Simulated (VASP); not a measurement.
A run of VASP 6.6.1:

File INCAR:

```
PREC = Accurate ; ENCUT = 600
EDIFF = 1E-6 ; ISMEAR = 0
SIGMA = 0.05 ; LREAL = False
LASPH = True ; NELM = 200
ALGO = Normal ; ISIF = 2
LWAVE = False ; LCHARG = False
ISPIN = 2 ; MAGMOM = 0.05 0
LORBIT = 11 ; LMAXMIX = 4
GGA = PS ; NBANDS = 19
GGA_COMPAT = False
```

KPOINTS

```
regular mesh
0
Gamma
  10 10 10
```

POSCAR

```
TaN
1.0
    0.0000000000      2.1875745395      2.1875745395
    2.1875745395      0.0000000000      2.1875745395
    2.1875745395      2.1875745395      0.0000000000
Ta N
1 1
Direct
    0.5000000000      0.5000000000      0.5000000000
    0.0000000000      0.0000000000      0.0000000000
```

Potentials or basis: VASP PAW PBE potentials, release 64 (Ta_pv, N).

Command:

```sh
$ cat potpaw_PBE.64/Ta_pv/POTCAR potpaw_PBE.64/N/POTCAR > POTCAR
$ mpirun -np 1 vasp_std > vasp.out
```

Hardware: 1 thread of Intel Xeon 8481C (shared host).

Task: How long does it take, and how much memory?

Result: It took 47 s on 1 thread of Intel Xeon 8481C, on a shared host, peak memory 0.2 GiB. Counts: scf iterations 13, k points 47.
